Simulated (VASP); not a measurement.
Input of a VASP 6.6.1 run:

INCAR

```
SYSTEM = AlNi
  ALGO = Fast
  EDIFF = 1E-6
  ENCUT = 520
  GGA = PS
  ISIF = 2
  ISMEAR = 0
  LASPH = .True.
  LCHARG = .True.
  LELF = .True.
  LREAL = .False.
  LVHAR = .True.
  LWAVE = .False.
  NBANDS = 14
  NELM = 100
  PREC = Accurate
  SIGMA = 0.15
```

Contents of KPOINTS:

```
k-points
0
Gamma
  16 16 16
  0 0 0
```

The input POSCAR:

```
AlNi
1.0
    1.9874914371     -1.9874386223      0.0000000000
    1.9874914371      1.9874386223      0.0000000000
    0.0000000000      0.0000000000      3.0984000000
Al Ni
1 1
Direct
    0.0000000000      0.0000000000      0.0000000000
    0.5000000000      0.5000000000      0.5000000000
```

Potentials or basis: VASP PAW PBE potentials, release 64 (Al, Ni).

Command:

```bash
$ cat potpaw_PBE.64/Al/POTCAR potpaw_PBE.64/Ni/POTCAR > POTCAR
$ mpirun -np 1 vasp_std > vasp.out
```

Task: Predict the band gap on the k mesh.

Result: Zero (an odd number of electrons rules out a gap without spin polarisation).

Task: Predict the pressure.

Result: -6.2 GPa.

Stress tensor (GPa, compression positive):
```
-4.48  0.00  0.00
 0.00 -4.48  0.00
 0.00  0.00 -9.50
```

Caveat: the stress differs along the axes, from -10 to -4 GPa; the PAW data sets were made with another functional, which shifts forces and pressure a little. Spin polarisation is off, so any magnetic state and its effect on volume and gap are missing.

The PBEsol single point behind this (2 atoms in its input) took 89 s of wall time on one MPI rank of Intel Xeon 6975P-C (Granite Rapids). The host was shared with other jobs, which can slow a run.
